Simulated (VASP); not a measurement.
# SrTiO3 (Pm-3m) in VASP: single point with PBE

Aim: the single point of SrTiO3 with PBE.

All numbers are computed with VASP 6.6.1; they aren't measurements. Logs are shortened: lines on timing, memory, paths and dates and some standing lists are left out, and cuts for length are marked.

### 1 The cell of the first run

It takes space group Pm-3m (No. 221, cubic). Conventional cell: a = 3.905 Å, b = 3.905 Å, c = 3.905 Å, α = 90.00°, β = 90.00°, γ = 90.00°. Sr (site symmetry m-3m) has 12 O at 2.76 Å and 8 Ti at 3.38 Å within 3.6 Å. Ti (site symmetry m-3m) has 6 O at 1.95 Å within 2.6 Å. O (site symmetry 4/mmm) has 2 Ti at 1.95 Å within 2.6 Å.

### 2 Single point, PBE

INCAR reads:

```
SYSTEM = SrTiO3
PREC = Accurate
ENCUT = 520
EDIFF = 1E-6
ISMEAR = 0
SIGMA = 0.05
LREAL = Auto
LASPH = .TRUE.
NELM = 60
ALGO = Normal
ISIF = 2
LWAVE = .FALSE.
LCHARG = .FALSE.
GGA = PE
NBANDS = 186
LUSENCCL = .FALSE.
```

KPOINTS reads:

```
Automatic mesh
0
G
  2 2 2
  0 0 0
```

POSCAR reads:

```
SrTiO3
1.0
    7.8105600000      0.0000000000      0.0000000000
    0.0000000000      7.8105600000      0.0000000000
    0.0000000000      0.0000000000      7.8105600000
Sr Ti O
8 8 24
Direct
    0.2500000000      0.2500000000      0.2500000000
    0.2500000000      0.2500000000      0.7500000000
    0.2500000000      0.7500000000      0.2500000000
    0.2500000000      0.7500000000      0.7500000000
    0.7500000000      0.2500000000      0.2500000000
    0.7500000000      0.2500000000      0.7500000000
    0.7500000000      0.7500000000      0.2500000000
    0.7500000000      0.7500000000      0.7500000000
    0.0000000000      0.0000000000      0.0000000000
    0.0000000000      0.0000000000      0.5000000000
    0.0000000000      0.5000000000      0.0000000000
    0.0000000000      0.5000000000      0.5000000000
    0.5000000000      0.0000000000      0.0000000000
    0.5000000000      0.0000000000      0.5000000000
    0.5000000000      0.5000000000      0.0000000000
    0.5000000000      0.5000000000      0.5000000000
    0.2500000000      0.0000000000      0.0000000000
    0.2500000000      0.0000000000      0.5000000000
    0.2500000000      0.5000000000      0.0000000000
    0.2500000000      0.5000000000      0.5000000000
    0.7500000000      0.0000000000      0.0000000000
    0.7500000000      0.0000000000      0.5000000000
    0.7500000000      0.5000000000      0.0000000000
    0.7500000000      0.5000000000      0.5000000000
    0.0000000000      0.2500000000      0.0000000000
    0.0000000000      0.2500000000      0.5000000000
    0.0000000000      0.7500000000      0.0000000000
    0.0000000000      0.7500000000      0.5000000000
    0.5000000000      0.2500000000      0.0000000000
    0.5000000000      0.2500000000      0.5000000000
    0.5000000000      0.7500000000      0.0000000000
    0.5000000000      0.7500000000      0.5000000000
    0.0000000000      0.0000000000      0.2500000000
    0.0000000000      0.0000000000      0.7500000000
    0.0000000000      0.5000000000      0.2500000000
    0.0000000000      0.5000000000      0.7500000000
    0.5000000000      0.0000000000      0.2500000000
    0.5000000000      0.0000000000      0.7500000000
    0.5000000000      0.5000000000      0.2500000000
    0.5000000000      0.5000000000      0.7500000000
```

Potentials or basis: VASP PAW PBE potentials, release 64 (Sr_sv, Ti_sv, O).

Command:

```console
$ cat potpaw_PBE.64/Sr_sv/POTCAR potpaw_PBE.64/Ti_sv/POTCAR potpaw_PBE.64/O/POTCAR > POTCAR
$ mpirun -np 1 vasp_std > vasp.out
```

OUTCAR:

```text
SYSTEM = SrTiO3
   PREC = Accurate
   ENCUT = 520
   EDIFF = 1E-6
   ISMEAR = 0
   LREAL = Auto
   LASPH = .TRUE.
   NELM = 60
   ISIF = 2
   GGA = PE

 ion  position               nearest neighbor table
   1  0.250  0.250  0.250-  17 2.76  18 2.76  19 2.76  20 2.76  25 2.76  26 2.76  29 2.76  30 2.76
                            33 2.76  35 2.76  37 2.76  39 2.76  13 3.38  14 3.38  15 3.38  16 3.38
   2  0.250  0.250  0.750-  17 2.76  18 2.76  19 2.76  20 2.76  25 2.76  26 2.76  29 2.76  30 2.76
                            34 2.76  36 2.76  38 2.76  40 2.76  13 3.38  14 3.38  15 3.38  16 3.38
   3  0.250  0.750  0.250-  17 2.76  18 2.76  19 2.76  20 2.76  27 2.76  28 2.76  31 2.76  32 2.76
                            33 2.76  35 2.76  37 2.76  39 2.76  13 3.38  14 3.38  15 3.38  16 3.38
   4  0.250  0.750  0.750-  17 2.76  18 2.76  19 2.76  20 2.76  27 2.76  28 2.76  31 2.76  32 2.76
                            34 2.76  36 2.76  38 2.76  40 2.76  13 3.38  14 3.38  15 3.38  16 3.38
   5  0.750  0.250  0.250-  21 2.76  22 2.76  23 2.76  24 2.76  25 2.76  26 2.76  29 2.76  30 2.76
                            33 2.76  35 2.76  37 2.76  39 2.76  13 3.38  14 3.38  15 3.38  16 3.38
   6  0.750  0.250  0.750-  21 2.76  22 2.76  23 2.76  24 2.76  25 2.76  26 2.76  29 2.76  30 2.76
                            34 2.76  36 2.76  38 2.76  40 2.76  13 3.38  14 3.38  15 3.38  16 3.38
   7  0.750  0.750  0.250-  21 2.76  22 2.76  23 2.76  24 2.76  27 2.76  28 2.76  31 2.76  32 2.76
                            33 2.76  35 2.76  37 2.76  39 2.76  13 3.38  14 3.38  15 3.38  16 3.38
   8  0.750  0.750  0.750-  21 2.76  22 2.76  23 2.76  24 2.76  27 2.76  28 2.76  31 2.76  32 2.76
                            34 2.76  36 2.76  38 2.76  40 2.76  13 3.38  14 3.38  15 3.38  16 3.38
   9  0.000  0.000  0.000-  17 1.95  21 1.95  25 1.95  27 1.95  33 1.95  34 1.95   7 3.38   8 3.38
[... 45 lines left out ...]
 A1 = (   7.8105600000,   0.0000000000,   0.0000000000)
 A2 = (   0.0000000000,   7.8105600000,   0.0000000000)
 A3 = (   0.0000000000,   0.0000000000,   7.8105600000)

Analysis of symmetry for initial positions (statically):
=====================================================================
 Subroutine PRICEL returns following result:

  LATTYP: Found a simple cubic cell.
 ALAT       =     3.9052800000

  Lattice vectors:

 A1 = (   3.9052800000,   0.0000000000,   0.0000000000)
 A2 = (   0.0000000000,   3.9052800000,   0.0000000000)
 A3 = (   0.0000000000,   0.0000000000,   3.9052800000)

   8 primitive cells build up your supercell.

 Routine SETGRP: Setting up the symmetry group for a
 simple cubic supercell.

 Subroutine GETGRP returns: Found 48 space group operations
 (whereof 48 operations were pure point group operations)
 out of a pool of 48 trial point group operations.

The static configuration has the point symmetry O_h .

Analysis of symmetry for dynamics (positions and initial velocities):
=====================================================================
 Subroutine PRICEL returns following result:

  LATTYP: Found a simple cubic cell.
 ALAT       =     3.9052800000

  Lattice vectors:

 A1 = (   3.9052800000,   0.0000000000,   0.0000000000)
 A2 = (   0.0000000000,   3.9052800000,   0.0000000000)
 A3 = (   0.0000000000,   0.0000000000,   3.9052800000)

   8 primitive cells build up your supercell.

 Routine SETGRP: Setting up the symmetry group for a
 simple cubic supercell.

 Subroutine GETGRP returns: Found 48 space group operations
 (whereof 48 operations were pure point group operations)
 out of a pool of 48 trial point group operations.

The dynamic configuration has the point symmetry O_h .

 Subroutine INISYM returns: Found 48 space group operations
 (whereof 48 operations are pure point group operations),
 and found     8 'primitive' translations

----------------------------------------------------------------------------------------

                                     Primitive cell

  volume of cell :      59.5603

  direct lattice vectors                    reciprocal lattice vectors
     3.905280000  0.000000000  0.000000000     0.256063586  0.000000000  0.000000000
     0.000000000  3.905280000  0.000000000     0.000000000  0.256063586  0.000000000
     0.000000000  0.000000000  3.905280000     0.000000000  0.000000000  0.256063586

  length of vectors
     3.905280000  3.905280000  3.905280000     0.256063586  0.256063586  0.256063586

  position of ions in fractional coordinates (direct lattice)
     0.500000000  0.500000000  0.500000000
     0.000000000  0.000000000  0.000000000
     0.500000000  0.000000000  0.000000000
     0.000000000  0.500000000  0.000000000
     0.000000000  0.000000000  0.500000000

  ion indices of the primitive-cell ions
   primitive index   ion index
                 1           1
                 2           9
                 3          17
                 4          25
                 5          33

----------------------------------------------------------------------------------------

 KPOINTS: Automatic mesh

Automatic generation of k-mesh.
 Grid dimensions read from file:
 generate k-points for:    2    2    2

 Generating k-lattice:

  Cartesian coordinates                     Fractional coordinates (reciprocal lattice)
     0.064015896  0.000000000  0.000000000     0.500000000  0.000000000  0.000000000
     0.000000000  0.064015896  0.000000000     0.000000000  0.500000000  0.000000000
     0.000000000  0.000000000  0.064015896     0.000000000  0.000000000  0.500000000

  Length of vectors
     0.064015896  0.064015896  0.064015896

  Shift w.r.t. Gamma in fractional coordinates (k-lattice)
     0.000000000  0.000000000  0.000000000

 Subroutine IBZKPT returns following result:
 ===========================================

 Found      4 irreducible k-points:

 Following reciprocal coordinates:
            Coordinates               Weight
  0.000000  0.000000  0.000000      1.000000
  0.500000  0.000000  0.000000      3.000000
  0.500000  0.500000  0.000000      3.000000
  0.500000  0.500000  0.500000      1.000000
   k-points           NKPTS =      4   k-points in BZ     NKDIM =      4   number of bands    NBANDS=    186
   number of dos      NEDOS =    301   number of ions     NIONS =     40
   total plane-waves  NPLWV = 216000
   dimension x,y,z NGX =    60 NGY =   60 NGZ =   60
   dimension x,y,z NGXF=   120 NGYF=  120 NGZF=  120
   ions per type =               8   8  24
   NGX,Y,Z   is equivalent  to a cutoff of  12.77, 12.77, 12.77 a.u.
   NGXF,Y,Z  is equivalent  to a cutoff of  25.54, 25.54, 25.54 a.u.
 SYSTEM =  SrTiO3
   PREC   = accura    normal or accurate (medium, high low for compatibility)
   ISTART =      0    job   : 0-new  1-cont  2-samecut
   ICHARG =      2    charge: 1-file 2-atom 10-const
   ISPIN  =      1    spin polarized calculation?
   LNONCOLLINEAR =      F non collinear calculations
   LSORBIT =      F    spin-orbit coupling
   LASPH  =      T    aspherical Exc in radial PAW
   ENCUT  =  520.0 eV  38.22 Ry    6.18 a.u.  14.52 14.52 14.52*2*pi/ulx,y,z
   NELM   =     60;   NELMIN=  2; NELMDL= -5     # of ELM steps
   EDIFF  = 0.1E-05   stopping-criterion for ELM
   LREAL  =      T    real-space projection
   EDIFFG = 0.1E-04   stopping-criterion for IOM
   NSW    =      0    number of steps for IOM
   IBRION =     -1    ionic relax: 0-MD 1-quasi-New 2-CG
   NFREE  =      0    steps in history (QN), initial steepest desc. (CG)
   ISIF   =      2    stress and relaxation
   ISYM   =      2    0-nonsym 1-usesym 2-fastsym
   POTIM  = 0.5000    time-step for ionic-motion
   TEBEG  =    0.0;   TEEND  =   0.0 temperature during run
   PSTRESS=    0.0 pullay stress
   NELECT =     320.0000    total number of electrons
   NUPDOWN=      -1.0000    fix difference up-down
   EMIN   =  10.00;   EMAX   =-10.00  energy-range for DOS
   EFERMI =   0.00;   METHOD = LEGACY
   ISMEAR =     0;   SIGMA  =   0.05  broadening in eV -4-tet -1-fermi 0-gaus
   EFERMI_NEDOS =   21; number of points for ismear=-14 and -15
   IALGO  =     38    algorithm
   IMIX   =      4    mixing-type and parameters
     AMIX     =   0.40;   BMIX     =  1.00
     AMIX_MAG =   1.60;   BMIX_MAG =  1.00
  volume/ion in A,a.u.               =      11.91        80.39
  Fermi-wavevector in a.u.,A,eV,Ry     =   1.433648  2.709203 27.964703  2.055348
  Thomas-Fermi vector in A             =   2.553143
   LORBIT       =      0    0 simple, 1 ext, 2 COOP (PROOUT), +10 PAW based schemes
   GGA     = PE    functional components
   LHFCALC =     F    Hartree Fock is set to
   AEXX    =    0.0000 exact exchange contribution
   IVDW    =     0    specifies the selected vdW correction
   LEPSILON=     F    determine dielectric tensor
   LRPA    =     F    only Hartree local field effects (RPA)
 non-spin polarized calculation
 Gauss-broadening in eV      SIGMA  =   0.05
  energy-cutoff  :      520.00
  volume of cell :      476.48
 maximum number of plane-waves:     12893
 NGX is ok and might be reduce to    60

 number of electron     320.0000037 magnetization

 Free energy of the ion-electron system (eV)
  ---------------------------------------------------
  ext. energy  EPLUGINS =         0.00000000
  ---------------------------------------------------
  free energy    TOTEN  =      -320.49468449 eV

  energy without entropy =     -320.49468449  energy(sigma->0) =     -320.49468449

 E-fermi :   4.5657     XC(G=0): -11.2698

 val. band max:        4.1685384424   @ k =   0.0000   0.0000   0.0000
 cond. band min:       6.0049422647   @ k =   0.0000   0.0000   0.0000
 fundamental gap:      1.8364038224
 Fermi energy:         4.5657028433

 k-point     1 :       0.0000    0.0000    0.0000
  band No.  band energies     occupation
      1     -52.3230      2.00000
      2     -52.3215      2.00000
      3     -52.3215      2.00000
      4     -52.3215      2.00000
      5     -52.3200      2.00000
      6     -52.3200      2.00000
[... 689 lines left out ...]
    171       7.5511      0.00000
    172       7.5511      0.00000
 [bands above 172 left out]

------------------------ aborting loop because EDIFF is reached ----------------------------------------

  FORCE on cell =-STRESS in cart. coord.  units (eV):
  Direction    XX          YY          ZZ          XY          YZ          ZX
  --------------------------------------------------------------------------------------
  -------------------------------------------------------------------------------------
  Total       14.6805183     14.6805183     14.6805183      0.0000000     -0.0000000      0.0000000
  in kB       49.3634442     49.3634442     49.3634442      0.0000000     -0.0000000      0.0000000
  external PRESSURE =      49.3634442 kB  Pullay stress =       0.0000000 kB

 VOLUME and BASIS-vectors are now :
 -----------------------------------------------------------------------------
  energy-cutoff  :      520.00
  volume of cell :      476.48
      direct lattice vectors                 reciprocal lattice vectors
     7.810560000  0.000000000  0.000000000     0.128031793  0.000000000  0.000000000
     0.000000000  7.810560000  0.000000000     0.000000000  0.128031793  0.000000000
     0.000000000  0.000000000  7.810560000     0.000000000  0.000000000  0.128031793

 POSITION                                       TOTAL-FORCE (eV/Angst)
 -----------------------------------------------------------------------------------
      1.95264      1.95264      1.95264         0.000000     -0.000000      0.000000
      1.95264      1.95264      5.85792        -0.000000     -0.000000     -0.000000
      1.95264      5.85792      1.95264         0.000000     -0.000000      0.000000
      1.95264      5.85792      5.85792        -0.000000     -0.000000     -0.000000
      5.85792      1.95264      1.95264         0.000000      0.000000      0.000000
      5.85792      1.95264      5.85792         0.000000     -0.000000      0.000000
[... 32 lines left out ...]
      3.90528      3.90528      1.95264         0.000000      0.000000     -0.000000
      3.90528      3.90528      5.85792         0.000000      0.000000     -0.000000
 -----------------------------------------------------------------------------------
    total drift:                                0.000000     -0.000000      0.000000

  FREE ENERGIE OF THE ION-ELECTRON SYSTEM (eV)
  ---------------------------------------------------
  free  energy   TOTEN  =      -320.4946844929 eV

  energy  without entropy=     -320.4946844929  energy(sigma->0) =     -320.49468449
```

Wall time 2.3 min (1 × NVIDIA H100 80GB with 1 thread of AMD EPYC 7R13 (Zen 3), shared host); peak memory 1.6 GiB.

What came out:

```
Free energy            : -320.4947 eV
Pressure               : 4.9 GPa
Band gap on the k mesh : 1.84 eV
```

Caveat: the cell stands under pressure. Expect the measured gap to be larger: semilocal functionals such as PBE lack the derivative discontinuity.
